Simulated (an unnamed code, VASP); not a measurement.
## SnO2 in VASP and in the unnamed code

```
Sn O
1.0
     0.00000    0.00000   -3.20071
    -4.75982    0.00000    0.00000
     0.00000   10.02012    0.00000
Sn O
4 8
Direct
  0.50000 0.50000 0.19145
  0.50000 0.50000 0.66650
  0.00000 0.00000 0.42897
  0.00000 0.00000 0.90402
  0.00000 0.69414 0.09927
  0.00000 0.69414 0.57432
  0.50000 0.19414 0.04610
  0.50000 0.19414 0.52115
  0.50000 0.80586 0.33679
  0.50000 0.80586 0.81184
  0.00000 0.30586 0.28362
  0.00000 0.30586 0.75867
```

Alike in both runs: task single point; functional r2SCAN; k mesh 8 × 6 × 3; occupations gaussian, width 0.05 eV; no spin polarisation.

|  | VASP | unnamed code |
| --- | --- | --- |
| version | VASP 6.6.1 | unnamed code |
| potentials or method | VASP PAW PBE potentials, release 64 (Sn_d, O) | scalar-relativistic, plane waves, PAW |
| plane-wave cutoff (eV) | 520 | 500 |
| valence electrons in the cell | 104 | 104 |

The unnamed code gave:

```
gap on the k mesh at the Fermi level (eV)                     : 0.21
least direct gap on the mesh (eV)                             : 0.21
pressure (GPa)                                                : -5.5
traceless stress, the component that is largest in VASP (GPa) : -5.23
rms of the force components (eV/Å)                            : 1.175
```

Q: Which values does VASP return?

A: gap on the k mesh at the Fermi level (eV): 0.22; least direct gap on the mesh (eV): 0.22; pressure (GPa): -4.5; traceless stress, the component that is largest in VASP (GPa): -5.41; rms of the force components (eV/Å): 1.190.

VASP's potentials were made for PBE, not for r2SCAN. Atom by atom the forces differ by 0.026 eV/Å (rms over components).

Cost of the runs:

- unnamed code: 32 s of wall time on 2 threads of an Intel Xeon 6975P-C (Granite Rapids), started by `dft run input.yaml --threads 2 --pin off --max-ram 5120MiB --backend cpu --events-out ev --progress --plain --runs-dir out`.

Each run was timed once on a shared host, so it is rough. A run may also have computed things that aren't shown. The unnamed code was a development build.
